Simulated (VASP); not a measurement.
Input of a VASP 6.6.1 run:

INCAR

```
ALGO = Normal
EDIFF = 1E-6
ENCUT = 600
GGA = PE
GGA_COMPAT = False
ISIF = 2
ISMEAR = 0
LASPH = True
LCHARG = True
LELF = True
LREAL = False
LVHAR = True
LWAVE = False
NBANDS = 25
NELM = 120
PREC = Accurate
SIGMA = 0.01
```

Contents of KPOINTS:

```
k-points
0
Gamma
  4 4 4
```

POSCAR

```
Na3SF
1.0
    5.1279873395      0.0000000000      0.0000000000
    0.0000000000      5.1279873395      0.0000000000
    0.0000000000      0.0000000000      5.1279873395
F S Na
1 1 3
Direct
    0.0000000000      0.0000000000      0.0000000000
    0.5000000000      0.5000000000      0.5000000000
    0.5000000000      0.5000000000      0.0000000000
    0.5000000000      0.0000000000      0.5000000000
    0.0000000000      0.5000000000      0.5000000000
```

Potentials or basis: VASP PAW PBE potentials, release 64 (F, S, Na_pv).

Run with:

```sh
$ cat potpaw_PBE.64/F/POTCAR potpaw_PBE.64/S/POTCAR potpaw_PBE.64/Na_pv/POTCAR > POTCAR
$ mpirun -np 1 vasp_std > vasp.out
```

Question: What does it give for the band gap on the k mesh?

Answer: 2.69 eV.

Question: Estimate the pressure.

Answer: 0.6 GPa.

Time and hardware: the PBE single point behind this (5 atoms in its input) took 88 s (wall time) on one MPI rank of Intel Xeon (Emerald Rapids). The host was shared with other jobs, which can slow a run.
